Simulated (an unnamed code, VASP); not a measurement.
# B2AsH2 in VASP and in the unnamed code

INCAR

```
SYSTEM = B2AsH2
ALGO = Normal
EDIFF = 1E-6
EDIFFG = -0.04
ENCUT = 600
GGA = PE
IBRION = 2
ISIF = 3
ISMEAR = 0
LASPH = .True.
LCHARG = .False.
LREAL = .False.
LWAVE = .False.
NELM = 60
NSW = 90
PREC = Accurate
SIGMA = 0.1
```

The input KPOINTS:

```
k-points
0
Gamma
  6 6 4
  0 0 0
```

The input POSCAR:

```
B2AsH2
1.0
    3.7066116600      0.0000000000      0.0000000000
    0.0000000000      3.7066116600      0.0000000000
    0.0000000000      0.0000000000      4.1272544500
B H As
2 2 1
Direct
    0.0000000000      0.0000000000      0.1499522300
    0.0000000000      0.0000000000      0.8500477700
    0.0000000000      0.5000000000      0.0000000000
    0.5000000000      0.0000000000      0.0000000000
    0.0000000000      0.0000000000      0.5000000000
```

Input for the unnamed code:

```yaml
crystal:
  lattice:
    - [3.70661166, 0.0, 0.0]
    - [0.0, 3.70661166, 0.0]
    - [0.0, 0.0, 4.12725445]
  atoms:
    - { symbol: B, position: [0.0, 0.0, 0.14995223] }
    - { symbol: B, position: [0.0, 0.0, 0.85004777] }
    - { symbol: H, position: [0.0, 0.5, 0.0] }
    - { symbol: H, position: [0.5, 0.0, 0.0] }
    - { symbol: As, position: [0.0, 0.0, 0.5] }
basis:
  ecutwfc: 420
kpoints:
  mp_grid: { grid: [6, 6, 4] }
hamiltonian:
  xc: pbe
scf:
  occupations: { method: gaussian, width: 0.1 }
  lower_state_search: "off"
output:
  forces: true
  stress: true
  eigenvalues: true
relax:
  adjacent_minimum: "off"
  f_tol: 0.04
  max_steps: 70
  cell: { stress_tol: 0.4 }
```

Alike in both runs: task relaxation of cell and atoms; functional PBE; k mesh 6 × 6 × 4; occupations gaussian, width 0.1 eV; no spin polarisation.

```csv
,VASP,unnamed code
version,VASP 6.6.1,unnamed code
potentials or method,"VASP PAW PBE potentials, release 64 (B, H, As)","scalar-relativistic, plane waves, PAW"
plane-wave cutoff (eV),600,420
valence electrons in the cell,13,23
```

|  | VASP | unnamed code | unnamed code less VASP |
| --- | --- | --- | --- |
| gap on the k mesh at the Fermi level, each at its own relaxed structure (eV) | none | none | - |
| relaxed volume (Å³/atom) | 10.48 | 10.45 | -0.032 |
| relaxed length of the cell vector where the two differ most in proportion (Å) | 5.286 | 5.279 | -0.0071 |

A gap of «none» marks a metal or a gap that the smearing closes. VASP's potentials hold 13 valence electrons a cell and the unnamed code's 23, so a difference there can come from the potentials and not from the codes.

The k mesh is coarse, so the values compare programs but aren't converged.

Run times:

|  | VASP | unnamed code |
| --- | --- | --- |
| wall time | not given | 68 s |
| run on | 1 core | 1 thread |
| processor | Intel Xeon Platinum 8488C (Sapphire Rapids) | Intel Xeon at 2.5 GHz (Skylake/Cascade Lake) |
| launch command | `mpirun -np 1 vasp_std > vasp.out` | `dft run input.yaml --threads 1 --pin off --max-ram 2560MiB --backend cpu --events-out ev --progress --plain --runs-dir out` |

Each time is that of a single run on a host shared with other jobs, which can slow it. The unnamed code's time covers its whole relaxation, of 14 steps. The unnamed code was a development build. These times show the scale of the cost.
